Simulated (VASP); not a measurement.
Write the native input for VASP 6.6.1 that does the following.

```yaml
Task: single point
Functional: PBE
Potentials_or_basis: VASP PAW PBE potentials, release 64 (Mg, Ga_d, O)
Cutoff: 600 eV
k_mesh: 4 × 4 × 2
Occupations: gaussian, width 0.15 eV
Spin: no spin polarisation
Dipole_correction: no
Further_INCAR_settings: ALGO = Normal; EDIFF = 1e-06; NBANDS = 33
```

The structure of Mg2Ga2O3 lies in POSCAR:

```
Mg2Ga2O3
1.0
    3.3938449222      0.0000000029      0.0000000000
   -1.6969224636      2.9391559177      0.0000000000
    0.0000000000      0.0000000000     10.4685945169
Mg Ga O
2 2 3
Direct
    0.6666666667      0.3333333333      0.2561427412
    0.3333333333      0.6666666667      0.4981807993
    0.6666666667      0.3333333333      0.7332709290
    0.3333333333      0.6666666667      0.9987418670
    0.6666666667      0.3333333333      0.9333233200
    0.3333333333      0.6666666667      0.1831668506
    0.3333333333      0.6666666667      0.7046579229
```

This cell differs from its parent crystal: atoms taken out.

These files were run (other wordings do the same):

INCAR

```
PREC     = Accurate       # precision mode
ENCUT    = 600            # plane-wave cutoff, eV
EDIFF    = 1E-6           # SCF threshold, eV
ISMEAR   = 0              # smearing method
SIGMA    = 0.15           # smearing width, eV
LREAL    = F              # projectors in reciprocal space
LASPH    = T              # aspherical terms in the spheres
NELM     = 120            # most SCF steps
ALGO     = Normal         # electronic algorithm
ISIF     = 2              # what is computed and relaxed
LWAVE    = F              # write WAVECAR
LCHARG   = F              # write CHGCAR
GGA      = PE             # functional
NBANDS   = 33             # bands
GGA_COMPAT= F
```

KPOINTS

```
regular mesh
0
Gamma
  4 4 2
```

Potentials or basis: VASP PAW PBE potentials, release 64 (Mg, Ga_d, O).

Launch:

```sh
$ cat potpaw_PBE.64/Mg/POTCAR potpaw_PBE.64/Ga_d/POTCAR potpaw_PBE.64/O/POTCAR > POTCAR
$ mpirun -np 1 vasp_std > vasp.out
```

Results of the run:

The pressure is 0.2 GPa, the largest force is 0.042 eV/Å and the band gap on the k mesh is zero (bands 24 and 25 overlap by 2.69 eV).

Caveat: the k points lie up to 0.53 Å⁻¹ apart, too coarse for converged energies and pressures of a metal; the cell differs from its parent crystal (atoms taken out).

Wall time 46 s on 1 thread of Intel Xeon 8481C, on a shared host, peak memory 0.26 GiB.
